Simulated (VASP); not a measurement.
Set up this calculation in VASP 6.6.1, as the native input.

```
Task                   : relaxation of the atoms
Functional             : PBE
Potentials or basis    : VASP PAW PBE potentials, release 64 (Ga_d, In_d, P)
Cutoff                 : 520 eV
k mesh                 : 3 × 3 × 3
Occupations            : gaussian, width 0.02 eV
Spin                   : no spin polarisation
Dipole correction      : no
Further INCAR settings : LREAL = Auto; ALGO = Normal; EDIFF = 1e-06; IBRION = 2; EDIFFG = -0.02; NSW = 80
```

The structure of In6GaP8 (a cell with a defect) lies in POSCAR:

```
In6GaP8
1.0
    0.0000000000      5.9597880294     -5.9597880294
   -5.9597880294      0.0000000000     -5.9597880294
   -5.9597880294      5.9597880294      0.0000000000
Ga In P
1 6 8
Direct
    0.0000000000      0.0000000000      0.5000000000
    0.5000000000      0.5000000000      0.5000000000
    0.0000000000      0.5000000000      0.5000000000
    0.5000000000      0.0000000000      0.0000000000
    0.0000000000      1.0000000000      0.0000000000
    0.5000000000      0.5000000000      0.0000000000
    0.0000000000      0.5000000000      0.0000000000
    0.6250000000      0.1250000000      0.1250000000
    0.1250000000      0.1250000000      0.1250000000
    0.6250000000      0.6250000000      0.1250000000
    0.1250000000      0.6250000000      0.1250000000
    0.6250000000      0.1250000000      0.6250000000
    0.1250000000      0.1250000000      0.6250000000
    0.6250000000      0.6250000000      0.6250000000
    0.1250000000      0.6250000000      0.6250000000
```

This cell differs from its parent crystal: atoms taken out.

The input as run:

INCAR

```
SYSTEM = In6GaP8
PREC = Accurate ; ENCUT = 520
EDIFF = 1E-6 ; ISMEAR = 0
SIGMA = 0.02 ; LREAL = Auto
LASPH = .TRUE. ; NELM = 60
ALGO = Normal ; ISIF = 2
LWAVE = .FALSE. ; LCHARG = .FALSE.
GGA = PE ; IBRION = 2
NSW = 80 ; EDIFFG = -0.02
KPAR = 4
```

KPOINTS

```
Automatic mesh
0
G
  3 3 3
  0 0 0
```

Potentials or basis: VASP PAW PBE potentials, release 64 (Ga_d, In_d, P).

Launch:

```bash
$ cat potpaw_PBE.64/Ga_d/POTCAR potpaw_PBE.64/In_d/POTCAR potpaw_PBE.64/P/POTCAR > POTCAR
$ mpirun -np 4 vasp_std > vasp.out
```

It gave:

```json
{
  "Pressure after relaxing": "-2.2 GPa",
  "Largest force after relaxing": "0.019 eV/Å",
  "Band gap on the k mesh": "zero (an odd number of electrons rules out a gap without spin polarisation)"
}
```

Caveat: the cell differs from its parent crystal (atoms taken out); spin-orbit coupling is left out, which moves the levels of the heavy elements; an odd number of electrons without spin polarisation forces a metal; a magnetic or distorted state may lie lower.

Wall time 59 min on 4 MPI ranks on AMD EPYC 7R13 Processor (Zen 3) (shared host), peak memory 0.77 GiB a rank.
